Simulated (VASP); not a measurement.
Wanted: the native input for a VASP 6.6.1 run.

| Quantity | Value |
| --- | --- |
| Task | single point |
| Functional | PBEsol |
| Dispersion | D4 |
| Potentials or basis | VASP PAW PBE potentials, release 64 (S, W_sv) |
| Cutoff | 400 eV |
| k mesh | 12 × 12 × 1 |
| Occupations | gaussian, width 0.04 eV |
| Spin | no spin polarisation |
| Dipole correction | yes |
| Further INCAR settings | ALGO = Normal; EDIFF = 1e-06; NBANDS = 20; NELMDL = -8 |

The structure of WS2 lies in POSCAR:

```
WS2
1.0
    3.1307380321      0.0000000000      0.0000000000
   -1.5653690161      2.7112986684      0.0000000000
    0.0000000000      0.0000000000     27.5028605914
S W
2 1
Direct
    0.3333333333      0.6666666667      0.5898117192
    0.3333333333      0.6666666667      0.7074436990
    0.6666666667      0.3333333333      0.6508693237
```

These files were run (other wordings do the same):

INCAR

```
PREC     = Accurate       # precision mode
ENCUT    = 400            # plane-wave cutoff, eV
EDIFF    = 1E-6           # SCF threshold, eV
ISMEAR   = 0              # smearing method
SIGMA    = 0.04           # smearing width, eV
LREAL    = F              # projectors in reciprocal space
LASPH    = T              # aspherical terms in the spheres
NELM     = 120            # most SCF steps
ALGO     = Normal         # electronic algorithm
ISIF     = 2              # what is computed and relaxed
LWAVE    = F              # write WAVECAR
LCHARG   = F              # write CHGCAR
LDIPOL   = T            
IDIPOL   = 3            
DIPOL    = 0.5 0.5 0.649
GGA      = PS             # functional
IVDW     = 13             # dispersion correction
NBANDS   = 20             # bands
GGA_COMPAT= F            
NELMDL   = -8
```

KPOINTS

```
Automatic mesh
0
Gamma
  12 12 1
```

Potentials or basis: VASP PAW PBE potentials, release 64 (S, W_sv).

Run with:

```sh
$ cat potpaw_PBE.64/S/POTCAR potpaw_PBE.64/W_sv/POTCAR > POTCAR
$ mpirun -np 1 vasp_std > vasp.out
```

It gave:

| Property | Result |
| --- | --- |
| Largest force | 1.879 eV/Å |
| Band gap on the k mesh | 1.79 eV (least direct gap 2.13 eV) |
| Dispersion energy per atom | -0.174 eV |

Caveat: the PAW data sets were made with another functional, which shifts forces and pressure a little; spin-orbit coupling is left out, which moves the levels of the heavy elements.

Run time: 2.3 min on 1 thread of Intel Xeon 8259CL, on a shared host, peak memory 0.26 GiB.
